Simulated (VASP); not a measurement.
# P in VASP: further runs

Runs on P. Level: PBE. Tasks: single point, relaxation of cell and atoms.

All numbers are computed with VASP 6.6.1; they aren't measurements. Logs are shortened: lines on timing, memory, paths and dates and some standing lists are left out, and cuts for length are marked.

### 1 The cell of the first run

Symmetry: Im-3m, No. 229, cubic system. The conventional cell has a = 4.673 Å, b = 4.673 Å, c = 4.673 Å, α = 90.00°, β = 90.00°, γ = 90.00°. Within 3.1 Å of P (site symmetry 4/mmm) lie 4 P at 2.34 Å.

The cell was generated, and may not be a known phase.

### 2 Single point, PBE

File INCAR:

```
PREC     = Accurate       # precision mode
ENCUT    = 500            # plane-wave cutoff, eV
EDIFF    = 1E-6           # SCF threshold, eV
ISMEAR   = 0              # smearing method
SIGMA    = 0.1            # smearing width, eV
LREAL    = False          # projectors in reciprocal space
LASPH    = True           # aspherical terms in the spheres
NELM     = 120            # most SCF steps
ALGO     = Normal         # electronic algorithm
ISIF     = 2              # what is computed and relaxed
LWAVE    = False          # write WAVECAR
LCHARG   = False          # write CHGCAR
GGA      = PE             # functional
NBANDS   = 14             # bands
GGA_COMPAT= False
```

File KPOINTS:

```
regular mesh
0
Gamma
  14 14 14
```

File POSCAR:

```
P
1.0
   -2.3363776196      2.3363776196      2.3363776196
    2.3363776196     -2.3363776196      2.3363776196
    2.3363776196      2.3363776196     -2.3363776196
P
3
Direct
    0.0000000000      0.5000000000      0.5000000000
    0.5000000000      0.0000000000      0.5000000000
    0.5000000000      0.5000000000      0.0000000000
```

Potentials or basis: VASP PAW PBE potentials, release 64 (P).

Run with:

```sh
cat potpaw_PBE.64/P/POTCAR > POTCAR
mpirun -np 1 vasp_std > vasp.out
```

OUTCAR:

```text
PREC = Accurate
   ENCUT = 500
   EDIFF = 1E-6
   ISMEAR = 0
   LREAL = False
   LASPH = True
   NELM = 120
   ISIF = 2
   GGA = PE

 ion  position               nearest neighbor table
   1  0.000  0.500  0.500-   2 2.34   3 2.34   3 2.34   2 2.34
   2  0.500  0.000  0.500-   1 2.34   3 2.34   3 2.34   1 2.34
   3  0.500  0.500  0.000-   1 2.34   2 2.34   2 2.34   1 2.34

  LATTYP: Found a body centered cubic cell.
 ALAT       =     4.6727552392

  Lattice vectors:

 A1 = (  -2.3363776196,   2.3363776196,   2.3363776196)
 A2 = (   2.3363776196,  -2.3363776196,   2.3363776196)
 A3 = (   2.3363776196,   2.3363776196,  -2.3363776196)

Analysis of symmetry for initial positions (statically):
=====================================================================
 Subroutine PRICEL returns:
 Original cell was already a primitive cell.

 Routine SETGRP: Setting up the symmetry group for a
 body centered cubic supercell.

 Subroutine GETGRP returns: Found 48 space group operations
 (whereof 48 operations were pure point group operations)
 out of a pool of 48 trial point group operations.

The static configuration has the point symmetry O_h .

Analysis of symmetry for dynamics (positions and initial velocities):
=====================================================================
 Subroutine PRICEL returns:
 Original cell was already a primitive cell.

 Routine SETGRP: Setting up the symmetry group for a
 body centered cubic supercell.

 Subroutine GETGRP returns: Found 48 space group operations
 (whereof 48 operations were pure point group operations)
 out of a pool of 48 trial point group operations.

The dynamic configuration has the point symmetry O_h .

 Subroutine INISYM returns: Found 48 space group operations
 (whereof 48 operations are pure point group operations),
 and found     1 'primitive' translations

----------------------------------------------------------------------------------------

                                     Primitive cell

  volume of cell :      51.0140

  direct lattice vectors                    reciprocal lattice vectors
    -2.336377620  2.336377620  2.336377620     0.000000000  0.214006501  0.214006501
     2.336377620 -2.336377620  2.336377620     0.214006501  0.000000000  0.214006501
     2.336377620  2.336377620 -2.336377620     0.214006501  0.214006501  0.000000000

  length of vectors
     4.046724743  4.046724743  4.046724743     0.302650897  0.302650897  0.302650897

  position of ions in fractional coordinates (direct lattice)
     0.000000000  0.500000000  0.500000000
     0.500000000  0.000000000  0.500000000
     0.500000000  0.500000000  0.000000000
[... 93 lines left out ...]
   ISMEAR =     0;   SIGMA  =   0.10  broadening in eV -4-tet -1-fermi 0-gaus
   EFERMI_NEDOS =   21; number of points for ismear=-14 and -15
   IALGO  =     38    algorithm
   IMIX   =      4    mixing-type and parameters
     AMIX     =   0.40;   BMIX     =  1.00
     AMIX_MAG =   1.60;   BMIX_MAG =  1.00
  volume/ion in A,a.u.               =      17.00       114.75
  Fermi-wavevector in a.u.,A,eV,Ry     =   1.088618  2.057190 16.124120  1.185089
  Thomas-Fermi vector in A             =   2.224804
   LORBIT       =      0    0 simple, 1 ext, 2 COOP (PROOUT), +10 PAW based schemes
   GGA     = PE    functional components
   LHFCALC =     F    Hartree Fock is set to
   AEXX    =    0.0000 exact exchange contribution
   IVDW    =     0    specifies the selected vdW correction
   LEPSILON=     F    determine dielectric tensor
   LRPA    =     F    only Hartree local field effects (RPA)
 non-spin polarized calculation
 Gauss-broadening in eV      SIGMA  =   0.10
  energy-cutoff  :      500.00
  volume of cell :       51.01
 maximum number of plane-waves:      1313
 NGX is ok and might be reduce to    30

 number of electron      14.9999997 magnetization

 Free energy of the ion-electron system (eV)
  ---------------------------------------------------
  ext. energy  EPLUGINS =         0.00000000
  ---------------------------------------------------
  free energy    TOTEN  =       -14.08399684 eV

  energy without entropy =      -14.07578498  energy(sigma->0) =      -14.07989091

 E-fermi :   7.2776     XC(G=0): -10.5229

 val. band max:        7.2681492333   @ k =   0.2143   0.2143   0.0000
 cond. band min:       7.3473454159   @ k =   0.1429   0.0714   0.0714
 fundamental gap:      0.0791961826
 Fermi energy:         7.2776119032

 k-point     1 :       0.0000    0.0000    0.0000
  band No.  band energies     occupation
      1      -8.2159      2.00000
      2       1.1304      2.00000
      3       1.1304      2.00000
      4       2.0969      2.00000
      5       2.0969      2.00000
      6       2.0969      2.00000
      7       6.7882      2.00000
      8       6.7882      2.00000
      9       6.7882      2.00000
     10      10.0614      0.00000
     11      10.0614      0.00000
     12      10.0614      0.00000
     13      12.1842      0.00000
     14      16.3366      0.00000
[... 377 lines left out ...]
      1      -5.3110      2.00000
      2      -4.8308      2.00000
      3      -2.5812      2.00000
      4       3.0032      2.00000
      5       3.4609      2.00000
      6       4.0895      2.00000
      7       6.9362      2.00000
      8       7.9815      0.00000
      9       8.6948      0.00000
     10       9.4175      0.00000
     11      12.1412      0.00000
     12      12.9917      0.00000
     13      14.1367      0.00000
     14      15.9509      0.00000

 [... further k-points ...]

------------------------ aborting loop because EDIFF is reached ----------------------------------------

  FORCE on cell =-STRESS in cart. coord.  units (eV):
  Direction    XX          YY          ZZ          XY          YZ          ZX
  --------------------------------------------------------------------------------------
  -------------------------------------------------------------------------------------
  Total       -0.0725954     -0.0725954     -0.0725954     -0.0000000     -0.0000000      0.0000000
  in kB       -2.2799766     -2.2799766     -2.2799766     -0.0000000     -0.0000000      0.0000000
  external PRESSURE =      -2.2799766 kB  Pullay stress =       0.0000000 kB

 VOLUME and BASIS-vectors are now :
 -----------------------------------------------------------------------------
  energy-cutoff  :      500.00
  volume of cell :       51.01
      direct lattice vectors                 reciprocal lattice vectors
    -2.336377620  2.336377620  2.336377620     0.000000000  0.214006501  0.214006501
     2.336377620 -2.336377620  2.336377620     0.214006501  0.000000000  0.214006501
     2.336377620  2.336377620 -2.336377620     0.214006501  0.214006501  0.000000000

 POSITION                                       TOTAL-FORCE (eV/Angst)
 -----------------------------------------------------------------------------------
      2.33638      0.00000      0.00000         0.000000      0.000000     -0.000000
      0.00000      2.33638      0.00000        -0.000000     -0.000000      0.000000
      0.00000      0.00000      2.33638        -0.000000      0.000000     -0.000000
 -----------------------------------------------------------------------------------
    total drift:                               -0.000000     -0.000000      0.000000

  FREE ENERGIE OF THE ION-ELECTRON SYSTEM (eV)
  ---------------------------------------------------
  free  energy   TOTEN  =       -14.0839968377 eV

  energy  without entropy=      -14.0757849810  energy(sigma->0) =      -14.07989091
```

Wall time 38 s (1 thread of Intel Xeon (Emerald Rapids), shared host); peak memory 0.19 GiB.

What came out:

| Quantity | Value |
| --- | --- |
| Free energy | -14.0840 eV |
| Pressure | -0.2 GPa |
| Band gap on the k mesh | zero (an odd number of electrons rules out a gap without spin polarisation) |

Levels at points of the mesh, in eV from the Fermi level:
```csv
k point,band 5,band 6,band 7,band 8,band 9,band 10,band 11,band 12
"(0.00, 0.00, 0.00)",-5.18,-5.18,-0.49,-0.49,-0.49,2.78,2.78,2.78
"(0.50, 0.00, 0.00)",-3.22,-2.20,-1.47,0.25,1.28,2.63,2.80,8.55
"(0.50, 0.50, 0.50)",-7.42,-5.36,1.41,1.41,1.41,6.81,6.81,6.81
```

Caveat: an odd number of electrons without spin polarisation forces a metal; a magnetic or distorted state may lie lower.

(Part 1 of 2 ends here.)

The gap in the log of VASP goes by the Fermi energy; the results here count the filled bands.